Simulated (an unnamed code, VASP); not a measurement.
# TaC in VASP and in the unnamed code

```xyz
2
Lattice="0.0000 2.2230 2.2230 2.2230 0.0000 2.2230 2.2230 2.2230 0.0000" Properties=species:S:1:pos:R:3 pbc="T T T"
Ta    0.0000    0.0000    0.0000
C     2.2230    2.2230    2.2230
```

Alike in both runs: task relaxation of cell and atoms; functional revPBE; dispersion D3(BJ); k mesh 10 × 10 × 10; occupations fermi-dirac, width 0.05 eV; no spin polarisation.

```csv
,VASP,unnamed code
version,VASP 6.6.1,unnamed code
potentials or method,"VASP PAW PBE potentials, release 64 (Ta_pv, C)",unnamed-code PAW
plane-wave cutoff (eV),600,420
valence electrons in the cell,15,17
```

VASP gave:

```
relaxed volume (Å³/atom)                                                      : 10.89
relaxed length of the cell vector where the two differ most in proportion (Å) : 3.135
```

Problem. Which values does the unnamed code return?

Solution. Relaxed volume (Å³/atom): 10.87; relaxed length of the cell vector where the two differ most in proportion (Å): 3.133.

VASP's potentials were made for PBE, not for revPBE. VASP's potentials hold 15 valence electrons a cell and the unnamed code's 17, so a difference there can come from the potentials and not from the codes.

Neither program's run includes spin-orbit coupling. Noted on the unnamed code's run: the plane-wave basis is chosen anew once the cell has moved, so the energies of steps on either side of that aren't comparable.

Run times:

|  | VASP | unnamed code |
| --- | --- | --- |
| wall time | not given | 2.9 s |
| run on | 1 core | 2 threads |
| processor | Intel Xeon 8259CL | Arm Neoverse V2 |
| launch command | `mpirun -np 1 vasp_std > vasp.out` | `dft run input.yaml --threads 2 --pin off --max-ram 5632MiB --backend cpu --events-out ev --progress --plain --runs-dir out` |

Each time is that of a single run on a host shared with other jobs, which can slow it. The unnamed code's time covers its whole relaxation, of 6 steps. The unnamed code was a development build.
